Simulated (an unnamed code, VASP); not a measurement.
TiAgHg2 in VASP and in the unnamed code

```
CELL_PARAMETERS angstrom
4.17748 0.00000 0.00000
0.00000 4.17748 0.00000
0.00000 0.00000 4.08689
ATOMIC_POSITIONS crystal
Ti 0.50000 0.50000 0.00000
Ag 0.00000 0.00000 0.00000
Hg 0.00000 0.50000 0.50000
Hg 0.50000 0.00000 0.50000
```

Change from the starting cell: volume scaled by 1.02.

Alike in both runs: task single point; functional PBEsol; k mesh 8 × 8 × 8; occupations fermi-dirac, width 0.03 eV; no spin polarisation.

|  | VASP | unnamed code |
| --- | --- | --- |
| version | VASP 6.6.1 | unnamed code |
| potentials or method | VASP PAW PBE potentials, release 64 (Ti_sv, Ag, Hg), cutoff 520 eV | all-electron LAPW, scalar-relativistic |

|  | VASP | unnamed code | unnamed code less VASP |
| --- | --- | --- | --- |
| pressure (GPa) | 5.3 | 4.7 | -0.55 |
| traceless stress, the component that is largest in VASP (GPa) | -1.23 | -1.14 | +0.087 |

VASP's potentials were made for PBE, not for PBEsol. The unnamed code ran all-electron here, and VASP with PAW potentials.

Spin-orbit coupling is off throughout.

Time and hardware:

|  | VASP | unnamed code |
| --- | --- | --- |
| wall time | not given | 139 s |
| run on | 1 core | 1 thread |
| processor | AMD EPYC 9R45 (Zen 5) | Arm Neoverse V2 |
| launch command | `mpirun -np 1 vasp_std > vasp.out` | `dft run input.yaml --threads 1 --pin off --max-ram 4096MiB --backend cpu --events-out ev --progress --plain --runs-dir out` |

Each run was timed once on a shared host, so it is rough. A run may also have computed things that aren't shown. The unnamed code was a development build. These times show the scale of the cost.
